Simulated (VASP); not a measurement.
# Ti (P6/mmm) in VASP: single point with LDA

Aim: the single point of Ti with LDA.

Everything below comes from runs of VASP 6.6.1. Logs are shortened: lines on timing, memory, paths and dates and some standing lists are left out, and cuts for length are marked.

## (1) The cell of the first run

It takes space group P6/mmm (No. 191, hexagonal). The conventional cell has a = 4.567 Å, b = 4.567 Å, c = 2.826 Å, α = 90.00°, β = 90.00°, γ = 120.00°. Ti (site symmetry 6/mmm) has 14 Ti at 2.83 to 2.99 Å within 3.7 Å. Ti (site symmetry -6m2) has 11 Ti at 2.64 to 2.99 Å within 3.5 Å.

This isn't the form of Ti at room conditions, which is hcp.

## (2) Single point, LDA

INCAR reads:

```
ALGO = Normal ; EDIFF = 1E-6
ENCUT = 500 ; GGA = CA
GGA_COMPAT = False ; ISIF = 2
ISMEAR = 0 ; LASPH = True
LCHARG = False ; LREAL = False
LWAVE = False ; NBANDS = 25
NELM = 120 ; PREC = Accurate
SIGMA = 0.1
```

KPOINTS reads:

```
k-points
0
Gamma
  6 6 6
```

POSCAR reads:

```
Ti
1.0
    4.5673748306      0.0000000000      0.0000000000
   -2.2836874153      3.9554626319      0.0000000000
    0.0000000000      0.0000000000      2.8262442700
Ti
3
Direct
    0.0000000000      0.0000000000      0.0000000000
    0.3333333300      0.6666666700      0.5000000000
    0.6666666700      0.3333333300      0.5000000000
```

Potentials or basis: VASP PAW LDA potentials, release 64 (Ti_sv).

Launch:

```console
cat potpaw_LDA.64/Ti_sv/POTCAR > POTCAR
mpirun -np 1 vasp_std > vasp.out
```

OUTCAR:

```text
EDIFF = 1E-6
   ENCUT = 500
   GGA = CA
   ISIF = 2
   ISMEAR = 0
   LASPH = True
   LREAL = False
   NELM = 120
   PREC = Accurate

 ion  position               nearest neighbor table
   1  0.000  0.000  0.000-
   2  0.333  0.667  0.500-   3 2.64   3 2.64   3 2.64
   3  0.667  0.333  0.500-   2 2.64   2 2.64   2 2.64

  LATTYP: Found a hexagonal cell.
 ALAT       =     4.5673748306
 C/A-ratio  =     0.6187896494

  Lattice vectors:

 A1 = (   4.5673748306,   0.0000000000,   0.0000000000)
 A2 = (  -2.2836874153,   3.9554626319,   0.0000000000)
 A3 = (   0.0000000000,   0.0000000000,   2.8262442700)

Analysis of symmetry for initial positions (statically):
=====================================================================
 Subroutine PRICEL returns:
 Original cell was already a primitive cell.

 Routine SETGRP: Setting up the symmetry group for a
 hexagonal supercell.

 Subroutine GETGRP returns: Found 24 space group operations
 (whereof 24 operations were pure point group operations)
 out of a pool of 24 trial point group operations.

The static configuration has the point symmetry D_6h.

Analysis of symmetry for dynamics (positions and initial velocities):
=====================================================================
 Subroutine PRICEL returns:
 Original cell was already a primitive cell.

 Routine SETGRP: Setting up the symmetry group for a
 hexagonal supercell.

 Subroutine GETGRP returns: Found 24 space group operations
 (whereof 24 operations were pure point group operations)
 out of a pool of 24 trial point group operations.

The dynamic configuration has the point symmetry D_6h.

 Subroutine INISYM returns: Found 24 space group operations
 (whereof 24 operations are pure point group operations),
 and found     1 'primitive' translations

----------------------------------------------------------------------------------------

                                     Primitive cell

  volume of cell :      51.0592

  direct lattice vectors                    reciprocal lattice vectors
     4.567374831  0.000000000  0.000000000     0.218944150  0.126407464  0.000000000
    -2.283687415  3.955462632  0.000000000     0.000000000  0.252814928  0.000000000
[... 83 lines left out ...]
   LSORBIT =      F    spin-orbit coupling
   LASPH  =      T    aspherical Exc in radial PAW
   ENCUT  =  500.0 eV  36.75 Ry    6.06 a.u.   8.33  8.33  5.15*2*pi/ulx,y,z
   NELM   =    120;   NELMIN=  2; NELMDL= -5     # of ELM steps
   EDIFF  = 0.1E-05   stopping-criterion for ELM
   LREAL  =      F    real-space projection
   EDIFFG = 0.1E-04   stopping-criterion for IOM
   NSW    =      0    number of steps for IOM
   IBRION =     -1    ionic relax: 0-MD 1-quasi-New 2-CG
   NFREE  =      0    steps in history (QN), initial steepest desc. (CG)
   ISIF   =      2    stress and relaxation
   ISYM   =      2    0-nonsym 1-usesym 2-fastsym
   POTIM  = 0.5000    time-step for ionic-motion
   TEBEG  =    0.0;   TEEND  =   0.0 temperature during run
   PSTRESS=    0.0 pullay stress
   NELECT =      36.0000    total number of electrons
   NUPDOWN=      -1.0000    fix difference up-down
   EMIN   =  10.00;   EMAX   =-10.00  energy-range for DOS
   EFERMI =   0.00;   METHOD = LEGACY
   ISMEAR =     0;   SIGMA  =   0.10  broadening in eV -4-tet -1-fermi 0-gaus
   EFERMI_NEDOS =   21; number of points for ismear=-14 and -15
   IALGO  =     38    algorithm
   IMIX   =      4    mixing-type and parameters
     AMIX     =   0.40;   BMIX     =  1.00
     AMIX_MAG =   1.60;   BMIX_MAG =  1.00
  volume/ion in A,a.u.               =      17.02       114.85
  Fermi-wavevector in a.u.,A,eV,Ry     =   1.457084  2.753489 28.886426  2.123092
  Thomas-Fermi vector in A             =   2.573926
   LORBIT       =      0    0 simple, 1 ext, 2 COOP (PROOUT), +10 PAW based schemes
   GGA     = CA    functional components
   LHFCALC =     F    Hartree Fock is set to
   AEXX    =    0.0000 exact exchange contribution
   IVDW    =     0    specifies the selected vdW correction
   LEPSILON=     F    determine dielectric tensor
   LRPA    =     F    only Hartree local field effects (RPA)
 non-spin polarized calculation
 Gauss-broadening in eV      SIGMA  =   0.10
  energy-cutoff  :      500.00
  volume of cell :       51.06
 maximum number of plane-waves:      1313
 NGX is ok and might be reduce to    36

 number of electron      35.9999989 magnetization

 Free energy of the ion-electron system (eV)
  ---------------------------------------------------
  ext. energy  EPLUGINS =         0.00000000
  ---------------------------------------------------
  free energy    TOTEN  =       -25.62984723 eV

  energy without entropy =      -25.61323423  energy(sigma->0) =      -25.62154073

 E-fermi :   8.1543     XC(G=0): -11.8831

 val. band max:        8.1368269292   @ k =   0.0000   0.0000   0.0000
 cond. band min:       8.1971514201   @ k =   0.3333   0.3333   0.3333
 fundamental gap:      0.0603244909
 Fermi energy:         8.1542603139

 k-point     1 :       0.0000    0.0000    0.0000
  band No.  band energies     occupation
      1     -48.0041      2.00000
      2     -47.7355      2.00000
      3     -47.5604      2.00000
      4     -24.7077      2.00000
      5     -24.7077      2.00000
      6     -24.5932      2.00000
[... 661 lines left out ...]
     24      11.2676      0.00000
     25      11.2841      0.00000

 [... further k-points ...]

------------------------ aborting loop because EDIFF is reached ----------------------------------------

  FORCE on cell =-STRESS in cart. coord.  units (eV):
  Direction    XX          YY          ZZ          XY          YZ          ZX
  --------------------------------------------------------------------------------------
  -------------------------------------------------------------------------------------
  Total       -2.6098903     -2.6098903     -2.4164278      0.0000000     -0.0000000      0.0000000
  in kB      -81.8953430    -81.8953430    -75.8247111      0.0000000     -0.0000000      0.0000000
  external PRESSURE =     -79.8717990 kB  Pullay stress =       0.0000000 kB

 VOLUME and BASIS-vectors are now :
 -----------------------------------------------------------------------------
  energy-cutoff  :      500.00
  volume of cell :       51.06
      direct lattice vectors                 reciprocal lattice vectors
     4.567374831  0.000000000  0.000000000     0.218944150  0.126407464  0.000000000
    -2.283687415  3.955462632  0.000000000     0.000000000  0.252814928  0.000000000
     0.000000000  0.000000000  2.826244270     0.000000000  0.000000000  0.353826458

 POSITION                                       TOTAL-FORCE (eV/Angst)
 -----------------------------------------------------------------------------------
      0.00000      0.00000      0.00000         0.000000     -0.000000      0.000000
     -0.00000      2.63698      1.41312         0.000000      0.000000      0.000000
      2.28369      1.31849      1.41312        -0.000000     -0.000000      0.000000
 -----------------------------------------------------------------------------------
    total drift:                               -0.000000      0.000000      0.000000

  FREE ENERGIE OF THE ION-ELECTRON SYSTEM (eV)
  ---------------------------------------------------
  free  energy   TOTEN  =       -25.6298472338 eV

  energy  without entropy=      -25.6132342307  energy(sigma->0) =      -25.62154073
```

It took 38 s on 1 thread of Intel Xeon 8481C, shared host; peak memory 0.16 GiB.

What came out:

```yaml
Free_energy: -25.6298 eV
Pressure: -8.0 GPa
Band_gap_on_the_k_mesh: zero (bands 18 and 19 overlap by 0.18 eV)
```

Stress tensor (GPa, compression positive):
```
-8.19  0.00  0.00
 0.00 -8.19  0.00
 0.00  0.00 -7.58
```

Caveat: the k points lie up to 0.37 Å⁻¹ apart.

The gap in the log of VASP goes by the Fermi energy; the results here count the filled bands.